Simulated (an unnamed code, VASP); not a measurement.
One calculation of BaTiO3, two programs

The input INCAR:

```
SYSTEM = BaTiO3
PREC = Accurate
ENCUT = 1340
EDIFF = 1E-6
ISMEAR = -1
SIGMA = 0.02
LREAL = .FALSE.
LASPH = .TRUE.
NELM = 120
ALGO = Normal
ISIF = 2
LWAVE = .FALSE.
LCHARG = .FALSE.
GGA = PE
NBANDS = 28
GGA_COMPAT = .FALSE.
```

Contents of KPOINTS:

```
Automatic mesh
0
G
  6 6 6
  0 0 0
```

POSCAR

```
BaTiO3
1.0
    3.9940950307      0.0000000000      0.0000000000
    0.0000000000      3.9940950307      0.0000000000
    0.0000000000      0.0000000000      3.9940950307
Ba Ti O
1 1 3
Direct
    0.5000000000      0.5000000000      0.5000000000
    0.0000000000      0.0000000000      0.0000000000
    0.5000000000      0.0000000000      0.0000000000
    0.0000000000      0.5000000000      0.0000000000
    0.0000000000      0.0000000000      0.5000000000
```

Input for the unnamed code:

```yaml
crystal:
  lattice:
    - [3.9940950307, 0.0, 0.0]
    - [0.0, 3.9940950307, 0.0]
    - [0.0, 0.0, 3.9940950307]
  atoms:
    - { symbol: Ba, position: [0.5, 0.5, 0.5] }
    - { symbol: Ti, position: [0.0, 0.0, 0.0] }
    - { symbol: O, position: [0.5, 0.0, 0.0] }
    - { symbol: O, position: [0.0, 0.5, 0.0] }
    - { symbol: O, position: [0.0, 0.0, 0.5] }
kpoints:
  mp_grid: { grid: [6, 6, 6] }
  band_path:
    path:
      - [[0.0, 0.0, 0.0], [8.619481358336e-51, 0.5, -6.536152786406e-68], [0.5, 0.5, -1.285851524709e-34], [0.0, 0.0, 0.0], [0.5, 0.5, 0.5], [8.619481358336e-51, 0.5, -6.536152786406e-68]]
      - [[0.5, 0.5, 0.5], [0.5, 0.5, -1.285851524709e-34]]
    npoints: 10
hamiltonian:
  xc: pbe
scf:
  occupations: { method: fermi_dirac, width: 0.02 }
  n_extra_bands: 5
output:
  forces: true
  stress: true
  eigenvalues: true
  write_density: true
  write_potential: true
  elf: true
  volumetric_format: npy
```

Alike in both runs: task single point; functional PBE; k mesh 6 × 6 × 6; occupations fermi-dirac, width 0.02 eV; no spin polarisation.

|  | VASP | unnamed code |
| --- | --- | --- |
| version | VASP 6.6.1 | unnamed code |
| potentials or method | VASP PAW PBE potentials, release 64 (Ba_sv, Ti_sv, O_h) | plane waves, PAW |
| plane-wave cutoff (eV) | 1340 | 420 |
| valence electrons in the cell | 40 | 40 |

|  | VASP | unnamed code | unnamed code less VASP |
| --- | --- | --- | --- |
| gap on the k mesh at the Fermi level (eV) | 1.76 | 1.82 | +0.062 |
| pressure (GPa) | 4.6 | 3.2 | -1.44 |

Neither program's run includes spin-orbit coupling.

How long it took:

- unnamed code: 1.7 s of wall time on 2 threads of an AMD EPYC 7R13 (Zen 3), started by `dft run input.yaml --threads 2 --pin off --max-ram 18432MiB --backend cpu --events-out ev --progress --plain --runs-dir out`.

Each time is that of a single run on a shared host, so it is rough. A run may also have computed things that aren't shown. The unnamed code was a development build. These times show the scale of the cost.
